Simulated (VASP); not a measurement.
Here is a VASP 6.6.1 calculation.

File POSCAR:

```
BiB
1.0
    0.0000000000      2.7448744696      2.7448744696
    2.7585988420      0.0000000000      2.7448744696
    2.7585988420      2.7448744696      0.0000000000
B Bi
1 1
Direct
    0.0000000000      0.0000000000      0.0000000000
    0.2500000000      0.2500000000      0.2500000000
```

INCAR.step1

```
ALGO = Normal
EDIFF = 1E-5
ENCUT = 550
GGA = PE
GGA_COMPAT = F
ISMEAR = 0
LASPH = T
LCHARG = F
LREAL = F
LWAVE = T
NBANDS = 16
NELM = 120
PREC = Accurate
SIGMA = 0.01
```

File INCAR.step2:

```
ALGO = Normal
EDIFF = 1E-6
ENCUT = 550
GGA_COMPAT = F
ISIF = 2
ISMEAR = 0
ISTART = 1
LASPH = T
LCHARG = T
LELF = T
LMIXTAU = T
LREAL = F
LVHAR = T
LWAVE = F
METAGGA = R2SCAN
NBANDS = 16
NELM = 120
PREC = Accurate
SIGMA = 0.01
```

File KPOINTS:

```
k-points
0
Gamma
  8 8 8
```

Potentials or basis: VASP PAW PBE potentials, release 64 (B, Bi_d).

The run is started by

```bash
$ cat potpaw_PBE.64/B/POTCAR potpaw_PBE.64/Bi_d/POTCAR > POTCAR
$ cp INCAR.step1 INCAR
$ mpirun -np 1 vasp_std > vasp.out
$ cp INCAR.step2 INCAR
$ mpirun -np 1 vasp_std > vasp.out
```

Q: Predict the pressure.

A: -0.5 GPa.

Q: What does it give for the band gap on the k mesh?

A: 0.34 eV.

Stress tensor (GPa, compression positive):
```
-0.79  0.00  0.00
 0.00 -0.29  0.00
 0.00  0.00 -0.29
```

Caveat: the cell differs from its parent crystal (uniaxial x strain +0.5%); the structure was generated, so it needn't be the stable form of BiB; the PAW data sets were made with another functional, which shifts forces and pressure a little; spin-orbit coupling is left out, which moves the levels of the heavy elements. A k mesh can miss the band edges.

Time and hardware: the r2SCAN single point behind this (2 atoms in its input) took 2.9 min of wall time on one MPI rank of Intel Xeon 8481C. The host was shared with other jobs.
